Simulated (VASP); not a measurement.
# GaP2 (Pnnm) in VASP: single point with PBE

Aim: the single point of GaP2 with PBE.

Program: VASP 6.6.1. These are calculated values, not measurements. Logs are shortened: lines on timing, memory, paths and dates and some standing lists are left out, and cuts for length are marked.

## 1. The cell of the first run

It takes space group Pnnm (No. 58, orthorhombic). The conventional cell has a = 5.229 Å, b = 6.020 Å, c = 2.934 Å, α = 90.00°, β = 90.00°, γ = 90.00°. Within 3.2 Å of Ga (site symmetry 2/m) lie 6 P at 2.40 to 2.42 Å and 2 Ga at 2.93 Å. P (site symmetry m) has 3 P at 2.28 to 2.93 Å and 3 Ga at 2.40 to 2.42 Å within 3.0 Å.

## 2. Single point, PBE

Input file POSCAR:

```
GaP2
1.0
    5.2288270000      0.0000000000      0.0000000000
    0.0000000000      6.0203710000      0.0000000000
    0.0000000000      0.0000000000      2.9336980000
Ga P
2 4
Direct
    0.0000000000      0.0000000000      0.0000000000
    0.5000000000      0.5000000000      0.5000000000
    0.1617000000      0.3727000000      0.0000000000
    0.8383000000      0.6273000000      0.0000000000
    0.6617000000      0.1273000000      0.5000000000
    0.3383000000      0.8727000000      0.5000000000
```

Input file INCAR.step1:

```
SYSTEM = GaP2
  ALGO = Normal
  EDIFF = 1E-6
  ENCUT = 400
  GGA = PE
  GGA_COMPAT = .False.
  ISIF = 2
  ISMEAR = 1
  LASPH = .True.
  LCHARG = .True.
  LORBIT = 11
  LREAL = .False.
  LWAVE = .False.
  NBANDS = 32
  NEDOS = 2001
  NELM = 120
  PREC = Accurate
  SIGMA = 0.02
```

Input file KPOINTS.step1:

```
k-points
0
Gamma
  5 4 9
  0 0 0
```

Input file INCAR.step2:

```
SYSTEM = GaP2
  ALGO = Normal
  EDIFF = 1E-6
  ENCUT = 400
  GGA = PE
  GGA_COMPAT = .False.
  ICHARG = 11
  ISIF = 2
  ISMEAR = -5
  LASPH = .True.
  LCHARG = .False.
  LORBIT = 11
  LREAL = .False.
  LWAVE = .False.
  NBANDS = 32
  NEDOS = 1001
  NELM = 120
  PREC = Accurate
  SIGMA = 0.02
```

Input file KPOINTS.step2:

```
k-points
0
Gamma
  8 6 14
  0 0 0
```

Potentials or basis: VASP PAW PBE potentials, release 64 (Ga_d, P).

Started as:

```bash
$ cat potpaw_PBE.64/Ga_d/POTCAR potpaw_PBE.64/P/POTCAR > POTCAR
$ cp INCAR.step1 INCAR
$ cp KPOINTS.step1 KPOINTS
$ mpirun -np 1 vasp_std > vasp.out
$ cp INCAR.step2 INCAR
$ cp KPOINTS.step2 KPOINTS
$ mpirun -np 1 vasp_std > vasp.out
```

OUTCAR:

```text
SYSTEM = GaP2
   EDIFF = 1E-6
   ENCUT = 400
   GGA = PE
   ICHARG = 11
   ISIF = 2
   ISMEAR = -5
   LASPH = .True.
   LORBIT = 11
   LREAL = .False.
   NELM = 120
   PREC = Accurate

 ion  position               nearest neighbor table
   1  0.000  0.000  0.000-   3 2.40   4 2.40   5 2.42   6 2.42   5 2.42   6 2.42
   2  0.500  0.500  0.500-   5 2.40   6 2.40   3 2.42   4 2.42   3 2.42   4 2.42
   3  0.162  0.373  0.000-   4 2.28   1 2.40   2 2.42   2 2.42
   4  0.838  0.627  0.000-   3 2.28   1 2.40   2 2.42   2 2.42
   5  0.662  0.127  0.500-   6 2.28   2 2.40   1 2.42   1 2.42
   6  0.338  0.873  0.500-   5 2.28   2 2.40   1 2.42   1 2.42

  LATTYP: Found a simple orthorhombic cell.
 ALAT       =     2.9336980000
 B/A-ratio  =     1.7823330827
 C/A-ratio  =     2.0521440857

  Lattice vectors:

 A1 = (   0.0000000000,   0.0000000000,   2.9336980000)
 A2 = (   5.2288270000,   0.0000000000,   0.0000000000)
 A3 = (   0.0000000000,   6.0203710000,   0.0000000000)

Analysis of symmetry for initial positions (statically):
=====================================================================
 Subroutine PRICEL returns:
 Original cell was already a primitive cell.

 Routine SETGRP: Setting up the symmetry group for a
 simple orthorhombic supercell.

 Subroutine GETGRP returns: Found  8 space group operations
 (whereof  4 operations were pure point group operations)
 out of a pool of  8 trial point group operations.

The static configuration has the point symmetry C_2h.
 The point group associated with its full space group is D_2h.

Analysis of symmetry for dynamics (positions and initial velocities):
=====================================================================
 Subroutine PRICEL returns:
 Original cell was already a primitive cell.

 Routine SETGRP: Setting up the symmetry group for a
 simple orthorhombic supercell.

 Subroutine GETGRP returns: Found  8 space group operations
 (whereof  4 operations were pure point group operations)
 out of a pool of  8 trial point group operations.

The dynamic configuration has the point symmetry C_2h.
 The point group associated with its full space group is D_2h.

 Subroutine INISYM returns: Found  8 space group operations
 (whereof  4 operations are pure point group operations),
 and found     1 'primitive' translations

----------------------------------------------------------------------------------------

                                     Primitive cell

  volume of cell :      92.3513

  direct lattice vectors                    reciprocal lattice vectors
     5.228827000  0.000000000  0.000000000     0.191247482  0.000000000  0.000000000
     0.000000000  6.020371000  0.000000000     0.000000000  0.166102720  0.000000000
     0.000000000  0.000000000  2.933698000     0.000000000  0.000000000  0.340866715

  length of vectors
     5.228827000  6.020371000  2.933698000     0.191247482  0.166102720  0.340866715

  position of ions in fractional coordinates (direct lattice)
     0.000000000  0.000000000  0.000000000
     0.500000000  0.500000000  0.500000000
     0.161700000  0.372700000  0.000000000
     0.838300000  0.627300000  0.000000000
     0.661700000  0.127300000  0.500000000
     0.338300000  0.872700000  0.500000000

  ion indices of the primitive-cell ions
   primitive index   ion index
                 1           1
                 2           2
                 3           3
                 4           4
                 5           5
                 6           6

----------------------------------------------------------------------------------------

 KPOINTS: k-points

Automatic generation of k-mesh.
 Grid dimensions read from file:
 generate k-points for:    8    6   14

 Generating k-lattice:

  Cartesian coordinates                     Fractional coordinates (reciprocal lattice)
     0.023905935  0.000000000  0.000000000     0.125000000  0.000000000  0.000000000
     0.000000000  0.027683787  0.000000000     0.000000000  0.166666667  0.000000000
     0.000000000  0.000000000  0.024347622     0.000000000  0.000000000  0.071428571

  Length of vectors
     0.023905935  0.027683787  0.024347622

  Shift w.r.t. Gamma in fractional coordinates (k-lattice)
     0.000000000  0.000000000  0.000000000

 TETIRR: Found   2016 inequivalent tetrahedra from     4032

 Subroutine IBZKPT returns following result:
 ===========================================

 Found    160 irreducible k-points:

 Following reciprocal coordinates:
            Coordinates               Weight
  0.000000  0.000000  0.000000      1.000000
  0.125000  0.000000  0.000000      2.000000
  0.250000  0.000000  0.000000      2.000000
  0.375000  0.000000  0.000000      2.000000
  0.500000  0.000000  0.000000      1.000000
  0.000000  0.166667  0.000000      2.000000
[... 16 lines left out ...]
  0.250000  0.000000  0.071429      4.000000
  0.375000  0.000000  0.071429      4.000000
 [... further k-points ...]
   k-points           NKPTS =    160   k-points in BZ     NKDIM =    160   number of bands    NBANDS=     32
   number of dos      NEDOS =   1001   number of ions     NIONS =      6
   total plane-waves  NPLWV =  28800
   dimension x,y,z NGX =    36 NGY =   40 NGZ =   20
   dimension x,y,z NGXF=    72 NGYF=   80 NGZF=   40
   ions per type =               2   4
   NGX,Y,Z   is equivalent  to a cutoff of  11.45, 11.05, 11.33 a.u.
   NGXF,Y,Z  is equivalent  to a cutoff of  22.89, 22.09, 22.67 a.u.
 SYSTEM =  GaP2
   PREC   = accura    normal or accurate (medium, high low for compatibility)
   ISTART =      0    job   : 0-new  1-cont  2-samecut
   ICHARG =     11    charge: 1-file 2-atom 10-const
   ISPIN  =      1    spin polarized calculation?
   LNONCOLLINEAR =      F non collinear calculations
   LSORBIT =      F    spin-orbit coupling
   LASPH  =      T    aspherical Exc in radial PAW
   ENCUT  =  400.0 eV  29.40 Ry    5.42 a.u.   8.53  9.82  4.78*2*pi/ulx,y,z
   NELM   =    120;   NELMIN=  2; NELMDL=  0     # of ELM steps
   EDIFF  = 0.1E-05   stopping-criterion for ELM
   LREAL  =      F    real-space projection
   EDIFFG = 0.1E-04   stopping-criterion for IOM
   NSW    =      0    number of steps for IOM
   IBRION =     -1    ionic relax: 0-MD 1-quasi-New 2-CG
   NFREE  =      0    steps in history (QN), initial steepest desc. (CG)
   ISIF   =      2    stress and relaxation
   ISYM   =      2    0-nonsym 1-usesym 2-fastsym
   POTIM  = 0.5000    time-step for ionic-motion
   TEBEG  =    0.0;   TEEND  =   0.0 temperature during run
   PSTRESS=    0.0 pullay stress
   NELECT =      46.0000    total number of electrons
   NUPDOWN=      -1.0000    fix difference up-down
   EMIN   =  10.00;   EMAX   =-10.00  energy-range for DOS
   EFERMI =   0.00;   METHOD = LEGACY
   ISMEAR =    -5;   SIGMA  =   0.02  broadening in eV -4-tet -1-fermi 0-gaus
   EFERMI_NEDOS =   21; number of points for ismear=-14 and -15
   IALGO  =     38    algorithm
   IMIX   =      4    mixing-type and parameters
     AMIX     =   0.40;   BMIX     =  1.00
     AMIX_MAG =   1.60;   BMIX_MAG =  1.00
  volume/ion in A,a.u.               =      15.39       103.87
  Fermi-wavevector in a.u.,A,eV,Ry     =   1.297716  2.452328 22.913135  1.684068
  Thomas-Fermi vector in A             =   2.429091
   LORBIT       =     11    0 simple, 1 ext, 2 COOP (PROOUT), +10 PAW based schemes
   GGA     = PE    functional components
   LHFCALC =     F    Hartree Fock is set to
   AEXX    =    0.0000 exact exchange contribution
   IVDW    =     0    specifies the selected vdW correction
   LEPSILON=     F    determine dielectric tensor
   LRPA    =     F    only Hartree local field effects (RPA)
 non-spin polarized calculation
 Fermi weights with tetrahedron method with Bloechl corrections
  energy-cutoff  :      400.00
  volume of cell :       92.35
 maximum number of plane-waves:      1700
 NGX is ok and might be reduce to    36

 number of electron      45.9999996 magnetization

 Free energy of the ion-electron system (eV)
  ---------------------------------------------------
  ext. energy  EPLUGINS =         0.00000000
  ---------------------------------------------------
  free energy    TOTEN  =       -25.95020761 eV

  energy without entropy =      -25.95020761  energy(sigma->0) =      -25.95020761

 E-fermi :   8.6160     XC(G=0): -11.3117

 val. band max:        8.6867089486   @ k =   0.1250   0.0000   0.2143
 cond. band min:       8.5570949997   @ k =   0.3750   0.5000   0.1429
 fundamental gap:     -0.1296139489
 Fermi energy:         8.6159876224

 k-point     1 :       0.0000    0.0000    0.0000
  band No.  band energies     occupation
      1      -7.2215      2.00000
      2      -7.0909      2.00000
      3      -7.0089      2.00000
      4      -6.9755      2.00000
      5      -6.8946      2.00000
      6      -6.8916      2.00000
[... 24 lines left out ...]
     31      15.2866      0.00000
     32      15.3046      0.00000

 k-point     2 :       0.1250    0.0000    0.0000
  band No.  band energies     occupation
      1      -7.2136      2.00000
      2      -7.0924      2.00000
      3      -7.0068      2.00000
      4      -6.9605      2.00000
      5      -6.8944      2.00000
      6      -6.8918      2.00000
[... 24 lines left out ...]
     31      15.4181      0.00000
     32      15.4935      0.00000
[... 733 lines left out ...]
     31      14.5931      0.00000
     32      15.5716      0.00000

 k-point    24 :       0.3750    0.0000    0.0714
  band No.  band energies     occupation
      1      -7.1539      2.00000
      2      -7.1036      2.00000
      3      -6.9817      2.00000
      4      -6.9535      2.00000
      5      -6.9131      2.00000
      6      -6.9092      2.00000
[... 24 lines left out ...]
     31      14.6600      0.00000
     32      15.6192      0.00000

 [... further k-points ...]

------------------------ aborting loop because EDIFF is reached ----------------------------------------

  FORCE on cell =-STRESS in cart. coord.  units (eV):
  Direction    XX          YY          ZZ          XY          YZ          ZX
  --------------------------------------------------------------------------------------
  -------------------------------------------------------------------------------------
  Total        3.5534557      5.8689181     12.4487320      0.0000000      0.0000000      0.0000000
  in kB       61.6479373    101.8182668    215.9696712      0.0000000      0.0000000      0.0000000
  external PRESSURE =     126.4786251 kB  Pullay stress =       0.0000000 kB

 VOLUME and BASIS-vectors are now :
 -----------------------------------------------------------------------------
  energy-cutoff  :      400.00
  volume of cell :       92.35
      direct lattice vectors                 reciprocal lattice vectors
     5.228827000  0.000000000  0.000000000     0.191247482  0.000000000  0.000000000
     0.000000000  6.020371000  0.000000000     0.000000000  0.166102720  0.000000000
     0.000000000  0.000000000  2.933698000     0.000000000  0.000000000  0.340866715

 POSITION                                       TOTAL-FORCE (eV/Angst)
 -----------------------------------------------------------------------------------
      0.00000      0.00000      0.00000        -0.000000      0.000000      0.000000
      2.61441      3.01019      1.46685        -0.000000      0.000000      0.000000
      0.84550      2.24379      0.00000        -1.367906      0.887976      0.000000
      4.38333      3.77658      0.00000         1.367906     -0.887976      0.000000
      3.45991      0.76639      1.46685        -1.367906     -0.887976      0.000000
      1.76891      5.25398      1.46685         1.367906      0.887976      0.000000
 -----------------------------------------------------------------------------------
    total drift:                                0.000000      0.000000      0.000000

  FREE ENERGIE OF THE ION-ELECTRON SYSTEM (eV)
  ---------------------------------------------------
  free  energy   TOTEN  =       -25.9502076106 eV

  energy  without entropy=      -25.9502076106  energy(sigma->0) =      -25.95020761

 total charge

# of ion       s       p       d       tot
------------------------------------------
    1        0.846   0.861  10.099  11.807
    2        0.846   0.861  10.099  11.807
    3        1.074   1.408   0.000   2.482
    4        1.074   1.408   0.000   2.482
    5        1.074   1.408   0.000   2.482
    6        1.074   1.408   0.000   2.482
--------------------------------------------------
tot          5.989   7.355  20.199  33.543
```

Run time: 5 min. Hardware: 1 thread of Intel Xeon 8481C, shared host; peak memory 0.35 GiB.

What came out:

```yaml
Valence_electrons_inside_the_program's_atomic_spheres: Ga 11.81; P 2.48
```

Levels at points of the mesh, in eV from the Fermi level:
```tsv
k point	band 22	band 23	band 24	band 25	band 26	band 27
(0.00, 0.00, 0.00)	1.84	2.30	3.02	3.08	3.29	3.30
(0.50, 0.00, 0.00)	0.70	0.97	0.97	2.69	2.69	2.76
(0.00, 0.50, 0.00)	0.13	0.59	0.59	3.42	3.42	4.93
(0.50, 0.50, 0.00)	0.19	1.37	1.37	2.01	2.01	3.37
(0.00, 0.00, 0.50)	-2.74	-2.71	-2.71	0.63	0.63	0.71
(0.50, 0.00, 0.50)	-3.78	-0.68	-0.68	2.08	2.08	3.72
(0.00, 0.50, 0.50)	-3.16	-3.00	-3.00	0.28	0.28	3.16
(0.50, 0.50, 0.50)	-1.87	-1.22	-1.22	0.13	0.13	3.45
```
